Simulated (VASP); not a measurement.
# SiO (Pm-3m) in VASP: settings compared, part 2 of 2

VASP 6.6.1. The steps go on from the part before.

## (3) Single point, PBE-based screened hybrid with 50 % exact exchange

Contents of POSCAR:

```
SiO
1.0
    2.8069700000      0.0000000000      0.0000000000
    0.0000000000      2.8069700000      0.0000000000
    0.0000000000      0.0000000000      2.8069700000
Si O
1 1
Direct
    0.0000000000      0.0000000000      0.0000000000
    0.5000000000      0.5000000000      0.5000000000
```

Contents of INCAR.step1:

```
PREC = Accurate ; ENCUT = 520
EDIFF = 1E-5 ; ISMEAR = -1
SIGMA = 0.05 ; LREAL = False
LASPH = True ; NELM = 80
ALGO = Normal ; ISIF = 2
LWAVE = True ; LCHARG = False
GGA = PE ; NBANDS = 12
```

Contents of INCAR.step2:

```
PREC = Accurate ; ENCUT = 520
EDIFF = 1E-6 ; ISMEAR = -1
SIGMA = 0.05 ; LREAL = False
LASPH = True ; NELM = 80
ALGO = Normal ; ISIF = 2
LWAVE = False ; LCHARG = False
GGA = PE ; LHFCALC = True
AEXX = 0.5 ; HFSCREEN = 0.2078699
PRECFOCK = Normal ; ISTART = 1
NBANDS = 12
```

Contents of KPOINTS:

```
Automatic mesh
0
Gamma
  5 5 5
```

Potentials or basis: VASP PAW PBE potentials, release 64 (Si, O).

The run is started by

```
> cat potpaw_PBE.64/Si/POTCAR potpaw_PBE.64/O/POTCAR > POTCAR
> cp INCAR.step1 INCAR
> mpirun -np 1 vasp_std > vasp.out
> cp INCAR.step2 INCAR
> mpirun -np 1 vasp_std > vasp.out
```

OUTCAR:

```text
PREC = Accurate
   ENCUT = 520
   EDIFF = 1E-6
   ISMEAR = -1
   LREAL = False
   LASPH = True
   NELM = 80
   ISIF = 2
   GGA = PE
   LHFCALC = True
   AEXX = 0.5
   HFSCREEN = 0.2078699
   PRECFOCK = Normal
   ISTART = 1

 ion  position               nearest neighbor table
   1  0.000  0.000  0.000-   2 2.43   2 2.43   2 2.43   2 2.43   2 2.43   2 2.43   2 2.43   2 2.43

   2  0.500  0.500  0.500-   1 2.43   1 2.43   1 2.43   1 2.43   1 2.43   1 2.43   1 2.43   1 2.43

  LATTYP: Found a simple cubic cell.
 ALAT       =     2.8069700000

  Lattice vectors:

 A1 = (   2.8069700000,   0.0000000000,   0.0000000000)
 A2 = (   0.0000000000,   2.8069700000,   0.0000000000)
 A3 = (   0.0000000000,   0.0000000000,   2.8069700000)

Analysis of symmetry for initial positions (statically):
=====================================================================
 Subroutine PRICEL returns:
 Original cell was already a primitive cell.

 Routine SETGRP: Setting up the symmetry group for a
 simple cubic supercell.

 Subroutine GETGRP returns: Found 48 space group operations
 (whereof 48 operations were pure point group operations)
 out of a pool of 48 trial point group operations.

The static configuration has the point symmetry O_h .

Analysis of symmetry for dynamics (positions and initial velocities):
=====================================================================
 Subroutine PRICEL returns:
 Original cell was already a primitive cell.

 Routine SETGRP: Setting up the symmetry group for a
 simple cubic supercell.

 Subroutine GETGRP returns: Found 48 space group operations
 (whereof 48 operations were pure point group operations)
 out of a pool of 48 trial point group operations.

The dynamic configuration has the point symmetry O_h .

 Subroutine INISYM returns: Found 48 space group operations
 (whereof 48 operations are pure point group operations),
 and found     1 'primitive' translations

[... 112 lines left out ...]
   HFSCREEN=    0.2079 screening length (either q_TF or 0.3 A-1)
   HFSCREENC=   0.2079 screening length for correlation (either q_TF or 0.3 A-1)
   ENCUTFOCK=  -1.0 apply spherical cutoff to Coloumb kernel
   IVDW    =     0    specifies the selected vdW correction
   LEPSILON=     F    determine dielectric tensor
   LRPA    =     F    only Hartree local field effects (RPA)
 non-spin polarized calculation
  energy-cutoff  :      520.00
  volume of cell :       22.12
 maximum number of plane-waves:       619
 NGX is ok and might be reduce to    24

 number of electron      10.0000005 magnetization

 Free energy of the ion-electron system (eV)
  ---------------------------------------------------
  ext. energy  EPLUGINS =         0.00000000
  ---------------------------------------------------
  free energy    TOTEN  =       -15.19775080 eV

  energy without entropy =      -15.19775079  energy(sigma->0) =      -15.19775079

 E-fermi :   7.6772     XC(G=0):  -7.3765

 val. band max:        6.7852063162   @ k =   0.2000   0.2000   0.2000
 cond. band min:       8.5790196271   @ k =   0.4000   0.4000   0.4000
 fundamental gap:      1.7938133109
 Fermi energy:         7.6772001269

 k-point     1 :       0.0000    0.0000    0.0000
  band No.  band energies     occupation
      1     -16.9966      2.00000
      2      -1.2246      2.00000
      3       2.8324      2.00000
      4       2.8324      2.00000
      5       2.8324      2.00000
      6      15.2707      0.00000
      7      15.2707      0.00000
      8      18.1662      0.00000
      9      18.1662      0.00000
     10      18.1662      0.00000
     11      29.6250      0.00000
     12      29.6250      0.00000
[... 121 lines left out ...]
 k-point    10 :       0.4000    0.4000    0.4000
  band No.  band energies     occupation
      1     -14.3854      2.00000
      2      -0.3492      2.00000
      3       0.7569      2.00000
      4       0.7569      2.00000
      5       4.8606      2.00000
      6       8.5790      0.00000
      7       8.5790      0.00000
      8      11.7099      0.00000
      9      22.2517      0.00000
     10      23.2819      0.00000
     11      23.2819      0.00000
     12      34.3344      0.00000

------------------------ aborting loop because EDIFF is reached ----------------------------------------

  FORCE on cell =-STRESS in cart. coord.  units (eV):
  Direction    XX          YY          ZZ          XY          YZ          ZX
  --------------------------------------------------------------------------------------
  -------------------------------------------------------------------------------------
  Total       -0.7421713     -0.7421713     -0.7421713      0.0000000      0.0000000     -0.0000000
  in kB      -53.7652205    -53.7652205    -53.7652205      0.0000000      0.0000000     -0.0000000
  external PRESSURE =     -53.7652205 kB  Pullay stress =       0.0000000 kB

 VOLUME and BASIS-vectors are now :
 -----------------------------------------------------------------------------
  energy-cutoff  :      520.00
  volume of cell :       22.12
      direct lattice vectors                 reciprocal lattice vectors
     2.806970000  0.000000000  0.000000000     0.356256034  0.000000000  0.000000000
     0.000000000  2.806970000  0.000000000     0.000000000  0.356256034  0.000000000
     0.000000000  0.000000000  2.806970000     0.000000000  0.000000000  0.356256034

 POSITION                                       TOTAL-FORCE (eV/Angst)
 -----------------------------------------------------------------------------------
      0.00000      0.00000      0.00000         0.000000      0.000000      0.000000
      1.40349      1.40349      1.40349         0.000000      0.000000      0.000000
 -----------------------------------------------------------------------------------
    total drift:                                0.000005     -0.000009      0.000037

  FREE ENERGIE OF THE ION-ELECTRON SYSTEM (eV)
  ---------------------------------------------------
  free  energy   TOTEN  =       -15.1977507980 eV

  energy  without entropy=      -15.1977507907  energy(sigma->0) =      -15.19775079
```

OSZICAR.step1:

```text
N       E                     dE             d eps       ncg     rms          rms(c)
DAV:   1     0.196833455419E+02    0.19683E+02   -0.50107E+03   248   0.708E+02
DAV:   2    -0.107031467671E+02   -0.30386E+02   -0.28475E+02   320   0.147E+02
DAV:   3    -0.116493418806E+02   -0.94620E+00   -0.94428E+00   268   0.220E+01
DAV:   4    -0.116520808111E+02   -0.27389E-02   -0.27388E-02   288   0.150E+00
DAV:   5    -0.116520908740E+02   -0.10063E-04   -0.10062E-04   272   0.861E-02    0.699E+00
DAV:   6    -0.105663296927E+02    0.10858E+01   -0.13219E+01   240   0.193E+01    0.451E+00
DAV:   7    -0.103669157922E+02    0.19941E+00   -0.16454E+00   260   0.653E+00    0.132E+00
DAV:   8    -0.103708472641E+02   -0.39315E-02   -0.50744E-01   248   0.319E+00    0.127E+00
DAV:   9    -0.103424213389E+02    0.28426E-01   -0.22887E-01   248   0.217E+00    0.295E-01
DAV:  10    -0.103411728377E+02    0.12485E-02   -0.94049E-03   256   0.592E-01    0.728E-02
DAV:  11    -0.103411360304E+02    0.36807E-04   -0.56826E-04   260   0.149E-01    0.229E-02
DAV:  12    -0.103411440907E+02   -0.80603E-05   -0.11427E-05   152   0.276E-02
   1 F= -.10341144E+02 E0= -.10338989E+02  d E =-.430958E-02
```

It took 81 s on 1 thread of Intel Xeon 8481C, shared host; peak memory 0.23 GiB.

What came out:

```
Free energy            : -15.1978 eV
Pressure               : -5.4 GPa
Band gap on the k mesh : 1.79 eV (least direct gap 3.23 eV)
```

Caveat: the k points lie up to 0.45 Å⁻¹ apart; the PAW data sets were made with another functional, which shifts forces and pressure a little; an odd mesh through Γ misses points on the zone boundary, where band edges can lie.
